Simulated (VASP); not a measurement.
# Si (Fd-3m) in VASP: a series of runs

Si is run at these levels: PBEsol; tasks: single point, relaxation of cell and atoms.

All numbers are computed with VASP 6.6.1; they aren't measurements. Logs are shortened: lines on timing, memory, paths and dates and some standing lists are left out, and cuts for length are marked.

### 1 The cell of the first run

It takes space group Fd-3m (No. 227, cubic). The conventional cell has a = 5.434 Å, b = 5.434 Å, c = 5.434 Å, α = 90.00°, β = 90.00°, γ = 90.00°. Within 3.1 Å of Si (site symmetry -43m) lie 4 Si at 2.35 Å.

### 2 Single point, PBEsol

File INCAR:

```
PREC = Accurate
ENCUT = 520
EDIFF = 1E-6
ISMEAR = 0
SIGMA = 0.02
LREAL = F
LASPH = T
NELM = 80
ALGO = Normal
ISIF = 2
LWAVE = F
LCHARG = F
GGA = PS
NBANDS = 11
```

File KPOINTS:

```
Automatic mesh
0
Gamma
  12 12 12
```

File POSCAR:

```
Si
1.0
    0.0000000000      2.7169171376      2.7169171376
    2.7169171376      0.0000000000      2.7169171376
    2.7169171376      2.7169171376      0.0000000000
Si
2
Direct
    0.7500000000      0.7500000000      0.7500000000
    0.5000000000      0.5000000000      0.5000000000
```

Potentials or basis: VASP PAW PBE potentials, release 64 (Si).

Launch:

```
cat potpaw_PBE.64/Si/POTCAR > POTCAR
mpirun -np 1 vasp_std > vasp.out
```

OUTCAR:

```text
PREC = Accurate
   ENCUT = 520
   EDIFF = 1E-6
   ISMEAR = 0
   LREAL = F
   LASPH = T
   NELM = 80
   ISIF = 2
   GGA = PS

 ion  position               nearest neighbor table
   1  0.750  0.750  0.750-   2 2.35   2 2.35   2 2.35   2 2.35
   2  0.500  0.500  0.500-   1 2.35   1 2.35   1 2.35   1 2.35

  LATTYP: Found a face centered cubic cell.
 ALAT       =     5.4338342752

  Lattice vectors:

 A1 = (   0.0000000000,   2.7169171376,   2.7169171376)
 A2 = (   2.7169171376,   0.0000000000,   2.7169171376)
 A3 = (   2.7169171376,   2.7169171376,   0.0000000000)

Analysis of symmetry for initial positions (statically):
=====================================================================
 Subroutine PRICEL returns:
 Original cell was already a primitive cell.

 Routine SETGRP: Setting up the symmetry group for a
 face centered cubic supercell.

 Subroutine GETGRP returns: Found 48 space group operations
 (whereof 24 operations were pure point group operations)
 out of a pool of 48 trial point group operations.

The static configuration has the point symmetry T_d .
 The point group associated with its full space group is O_h .

Analysis of symmetry for dynamics (positions and initial velocities):
=====================================================================
 Subroutine PRICEL returns:
 Original cell was already a primitive cell.

 Routine SETGRP: Setting up the symmetry group for a
 face centered cubic supercell.

 Subroutine GETGRP returns: Found 48 space group operations
 (whereof 24 operations were pure point group operations)
 out of a pool of 48 trial point group operations.

The dynamic configuration has the point symmetry T_d .
 The point group associated with its full space group is O_h .

 Subroutine INISYM returns: Found 48 space group operations
 (whereof 24 operations are pure point group operations),
 and found     1 'primitive' translations

----------------------------------------------------------------------------------------

                                     Primitive cell

  volume of cell :      40.1106

  direct lattice vectors                    reciprocal lattice vectors
     0.000000000  2.716917138  2.716917138    -0.184032112  0.184032112  0.184032112
     2.716917138  0.000000000  2.716917138     0.184032112 -0.184032112  0.184032112
     2.716917138  2.716917138  0.000000000     0.184032112  0.184032112 -0.184032112

  length of vectors
     3.842301064  3.842301064  3.842301064     0.318752969  0.318752969  0.318752969

  position of ions in fractional coordinates (direct lattice)
     0.750000000  0.750000000  0.750000000
     0.500000000  0.500000000  0.500000000

  ion indices of the primitive-cell ions
   primitive index   ion index
                 1           1
                 2           2

----------------------------------------------------------------------------------------

 KPOINTS: Automatic mesh

Automatic generation of k-mesh.
 Grid dimensions read from file:
 generate k-points for:   12   12   12

 Generating k-lattice:

  Cartesian coordinates                     Fractional coordinates (reciprocal lattice)
    -0.015336009  0.015336009  0.015336009     0.083333333  0.000000000  0.000000000
     0.015336009 -0.015336009  0.015336009     0.000000000  0.083333333  0.000000000
     0.015336009  0.015336009 -0.015336009     0.000000000  0.000000000  0.083333333

  Length of vectors
     0.026562747  0.026562747  0.026562747

  Shift w.r.t. Gamma in fractional coordinates (k-lattice)
     0.000000000  0.000000000  0.000000000

 Subroutine IBZKPT returns following result:
 ===========================================

 Found     72 irreducible k-points:

 Following reciprocal coordinates:
            Coordinates               Weight
  0.000000  0.000000  0.000000      1.000000
  0.083333  0.000000  0.000000      8.000000
  0.166667  0.000000  0.000000      8.000000
  0.250000  0.000000  0.000000      8.000000
  0.333333  0.000000  0.000000      8.000000
  0.416667  0.000000  0.000000      8.000000
[... 16 lines left out ...]
  0.500000  0.166667  0.000000     24.000000
 -0.416667  0.166667  0.000000     24.000000
 [... further k-points ...]
   k-points           NKPTS =     72   k-points in BZ     NKDIM =     72   number of bands    NBANDS=     11
   number of dos      NEDOS =    301   number of ions     NIONS =      2
   total plane-waves  NPLWV =  27000
   dimension x,y,z NGX =    30 NGY =   30 NGZ =   30
   dimension x,y,z NGXF=    60 NGYF=   60 NGZF=   60
   ions per type =               2
   NGX,Y,Z   is equivalent  to a cutoff of  12.98, 12.98, 12.98 a.u.
   NGXF,Y,Z  is equivalent  to a cutoff of  25.96, 25.96, 25.96 a.u.
 SYSTEM =  unknown system
   PREC   = accura    normal or accurate (medium, high low for compatibility)
   ISTART =      0    job   : 0-new  1-cont  2-samecut
   ICHARG =      2    charge: 1-file 2-atom 10-const
   ISPIN  =      1    spin polarized calculation?
   LNONCOLLINEAR =      F non collinear calculations
   LSORBIT =      F    spin-orbit coupling
   LASPH  =      T    aspherical Exc in radial PAW
   ENCUT  =  520.0 eV  38.22 Ry    6.18 a.u.   7.14  7.14  7.14*2*pi/ulx,y,z
   NELM   =     80;   NELMIN=  2; NELMDL= -5     # of ELM steps
   EDIFF  = 0.1E-05   stopping-criterion for ELM
   LREAL  =      F    real-space projection
[... 7 lines left out ...]
   TEBEG  =    0.0;   TEEND  =   0.0 temperature during run
   PSTRESS=    0.0 pullay stress
   NELECT =       8.0000    total number of electrons
   NUPDOWN=      -1.0000    fix difference up-down
   EMIN   =  10.00;   EMAX   =-10.00  energy-range for DOS
   EFERMI =   0.00;   METHOD = LEGACY
   ISMEAR =     0;   SIGMA  =   0.02  broadening in eV -4-tet -1-fermi 0-gaus
   EFERMI_NEDOS =   21; number of points for ismear=-14 and -15
   IALGO  =     38    algorithm
   IMIX   =      4    mixing-type and parameters
     AMIX     =   0.40;   BMIX     =  1.00
     AMIX_MAG =   1.60;   BMIX_MAG =  1.00
  volume/ion in A,a.u.               =      20.06       135.34
  Fermi-wavevector in a.u.,A,eV,Ry     =   0.956500  1.807523 12.447872  0.914893
  Thomas-Fermi vector in A             =   2.085434
   LORBIT       =      0    0 simple, 1 ext, 2 COOP (PROOUT), +10 PAW based schemes
   GGA     = PS    functional components
   LHFCALC =     F    Hartree Fock is set to
   AEXX    =    0.0000 exact exchange contribution
   IVDW    =     0    specifies the selected vdW correction
   LEPSILON=     F    determine dielectric tensor
   LRPA    =     F    only Hartree local field effects (RPA)
 non-spin polarized calculation
 Gauss-broadening in eV      SIGMA  =   0.02
  energy-cutoff  :      520.00
  volume of cell :       40.11
 maximum number of plane-waves:      1106
 NGX is ok and might be reduce to    30
   NGX = 15   NGY = 15   NGZ = 15

 number of electron       8.0000001 magnetization

 Free energy of the ion-electron system (eV)
  ---------------------------------------------------
  ext. energy  EPLUGINS =         0.00000000
  ---------------------------------------------------
  free energy    TOTEN  =       -11.49324603 eV

  energy without entropy =      -11.49324603  energy(sigma->0) =      -11.49324603

 E-fermi :   5.9318     XC(G=0):  -9.5472

 val. band max:        5.7721908071   @ k =   0.0000   0.0000   0.0000
 cond. band min:       6.2318270007   @ k =   0.4167   0.4167   0.0000
 fundamental gap:      0.4596361937
 Fermi energy:         5.9318005695

 k-point     1 :       0.0000    0.0000    0.0000
  band No.  band energies     occupation
      1      -6.2062      2.00000
      2       5.7722      2.00000
      3       5.7722      2.00000
      4       5.7722      2.00000
      5       8.2890      0.00000
      6       8.2890      0.00000
      7       8.2890      0.00000
      8       9.0766      0.00000
      9      13.4598      0.00000
     10      13.4598      0.00000
     11      13.4757      0.00000

 k-point     2 :       0.0833    0.0000    0.0000
  band No.  band energies     occupation
      1      -6.1150      2.00000
      2       4.9043      2.00000
      3       5.6267      2.00000
      4       5.6267      2.00000
      5       8.3257      0.00000
      6       8.5023      0.00000
      7       8.5023      0.00000
      8       9.7447      0.00000
      9      13.1773      0.00000
     10      13.1773      0.00000
     11      13.8708      0.00000

 k-point     3 :       0.1667    0.0000    0.0000
  band No.  band energies     occupation
      1      -5.8441      2.00000
      2       3.3745      2.00000
      3       5.3179      2.00000
      4       5.3179      2.00000
      5       8.0568      0.00000
      6       8.9393      0.00000
      7       8.9393      0.00000
      8      11.1622      0.00000
      9      12.7962      0.00000
     10      12.7962      0.00000
     11      14.6351      0.00000

 k-point     4 :       0.2500    0.0000    0.0000
  band No.  band energies     occupation
      1      -5.4042      2.00000
      2       1.8233      2.00000
      3       5.0080      2.00000
      4       5.0080      2.00000
      5       7.7276      0.00000
      6       9.2292      0.00000
      7       9.2292      0.00000
      8      12.6063      0.00000
      9      12.9027      0.00000
     10      12.9027      0.00000
     11      14.5509      0.00000
[... 239 lines left out ...]
 k-point    22 :       0.4167    0.1667    0.0000
  band No.  band energies     occupation
      1      -4.2923      2.00000
      2       0.0808      2.00000
      3       3.3147      2.00000
      4       3.9298      2.00000
      5       7.6926      0.00000
      6       9.9704      0.00000
      7      10.6134      0.00000
      8      10.7352      0.00000
      9      15.5052      0.00000
     10      15.9131      0.00000
     11      16.5220      0.00000

 k-point    23 :       0.5000    0.1667    0.0000
  band No.  band energies     occupation
      1      -3.7036      2.00000
      2      -0.8604      2.00000
      3       2.9677      2.00000
      4       3.9852      2.00000
      5       7.7232      0.00000
      6       9.8191      0.00000
      7      10.3357      0.00000
      8      12.1105      0.00000
      9      15.0448      0.00000
     10      16.1945      0.00000
     11      17.4205      0.00000

 k-point    24 :      -0.4167    0.1667    0.0000
  band No.  band energies     occupation
      1      -3.5874      2.00000
      2      -1.0222      2.00000
      3       2.7516      2.00000
      4       4.1713      2.00000
      5       7.8717      0.00000
      6       9.7663      0.00000
      7      10.1076      0.00000
      8      13.6594      0.00000
      9      14.2174      0.00000
     10      14.4963      0.00000
     11      16.7842      0.00000

 [... further k-points ...]
[... 5 lines left out ...]
  --------------------------------------------------------------------------------------
  -------------------------------------------------------------------------------------
  Total        0.0249472      0.0249472      0.0249472     -0.0000000     -0.0000000      0.0000000
  in kB        0.9964895      0.9964895      0.9964895     -0.0000000     -0.0000000      0.0000000
  external PRESSURE =       0.9964895 kB  Pullay stress =       0.0000000 kB

 VOLUME and BASIS-vectors are now :
 -----------------------------------------------------------------------------
  energy-cutoff  :      520.00
  volume of cell :       40.11
      direct lattice vectors                 reciprocal lattice vectors
     0.000000000  2.716917138  2.716917138    -0.184032112  0.184032112  0.184032112
     2.716917138  0.000000000  2.716917138     0.184032112 -0.184032112  0.184032112
     2.716917138  2.716917138  0.000000000     0.184032112  0.184032112 -0.184032112

 POSITION                                       TOTAL-FORCE (eV/Angst)
 -----------------------------------------------------------------------------------
      4.07538      4.07538      4.07538         0.000000      0.000000      0.000000
      2.71692      2.71692      2.71692        -0.000000     -0.000000     -0.000000
 -----------------------------------------------------------------------------------
    total drift:                                0.000000     -0.000000     -0.000000

  FREE ENERGIE OF THE ION-ELECTRON SYSTEM (eV)
  ---------------------------------------------------
  free  energy   TOTEN  =       -11.4932460348 eV

  energy  without entropy=      -11.4932460348  energy(sigma->0) =      -11.49324603
```

Run time: 22 s. Hardware: 1 thread of Intel Xeon Platinum 8259CL at 2.50GHz (Skylake/Cascade Lake), shared host; peak memory 0.17 GiB.

Results:

```yaml
Free_energy: -11.4932 eV
Pressure: 0.1 GPa
Band_gap_on_the_k_mesh: 0.46 eV, indirect (least direct gap 2.52 eV)
```

Levels at points of the mesh, in eV from the valence-band top:
```csv
k point,band 2,band 3,band 4,band 5,band 6,band 7
"(0.00, 0.00, 0.00)",0.00,0.00,0.00,2.52,2.52,2.52
"(0.50, 0.00, 0.00)",-7.01,-1.20,-1.20,1.46,3.27,3.27
"(0.50, 0.50, 0.00)",-7.82,-2.87,-2.87,0.59,0.59,10.05
```

Caveat: the PAW data sets were made with another functional, which shifts forces and pressure a little.

### 3 Relaxation of cell and atoms, PBEsol

File INCAR:

```
PREC = Accurate
ENCUT = 600
EDIFF = 1E-6
ISMEAR = 0
SIGMA = 0.02
LREAL = False
LASPH = True
NELM = 60
ALGO = Normal
ISIF = 3
LWAVE = False
LCHARG = False
GGA = PS
IBRION = 2
NSW = 100
EDIFFG = -0.005
```

File KPOINTS:

```
regular mesh
0
Gamma
  12 12 12
```

POSCAR is that of step 2.

Potentials or basis: VASP PAW PBE potentials, release 64 (Si).

Launch:

```
cat potpaw_PBE.64/Si/POTCAR > POTCAR
mpirun -np 1 vasp_std > vasp.out
```

It took 22 s on 1 thread of Intel Xeon Platinum 8259CL at 2.50GHz (Skylake/Cascade Lake), shared host; peak memory 0.18 GiB.

It converged, with:

```yaml
Free_energy: -11.4932 eV
Relaxed_volume: 20.08 Å³/atom
Relaxed_cell: a = 3.844 Å, b = 3.844 Å, c = 3.844 Å, α = 60.00°, β = 60.00°, γ = 60.00°
Space_group_after_relaxing_to_0.05_Å: Fd-3m (No. 227)
Energy_gained_by_relaxing: 0.0 meV/atom
Ionic_steps: 3
Pressure_after_relaxing: 0.0 GPa
Band_gap_on_the_k_mesh: 0.46 eV, indirect (least direct gap 2.52 eV)
```

Final structure:
```xyz
2
Lattice="0.0000 2.7179 2.7179 2.7179 0.0000 2.7179 2.7179 2.7179 0.0000" Properties=species:S:1:pos:R:3 pbc="T T T"
Si    4.0769    4.0769    4.0769
Si    2.7179    2.7179    2.7179
```

Levels at points of the mesh, in eV from the valence-band top:
| k point | band 2 | band 3 | band 4 | band 5 | band 6 | band 7 |
| --- | --- | --- | --- | --- | --- | --- |
| (0.00, 0.00, 0.00) | 0.00 | 0.00 | 0.00 | 2.52 | 2.52 | 2.52 |
| (0.50, 0.00, 0.00) | -7.00 | -1.20 | -1.20 | 1.46 | 3.27 | 3.27 |
| (0.50, 0.50, 0.00) | -7.82 | -2.87 | -2.87 | 0.60 | 0.60 | 10.04 |

Caveat: the PAW data sets were made with another functional, which shifts forces and pressure a little.
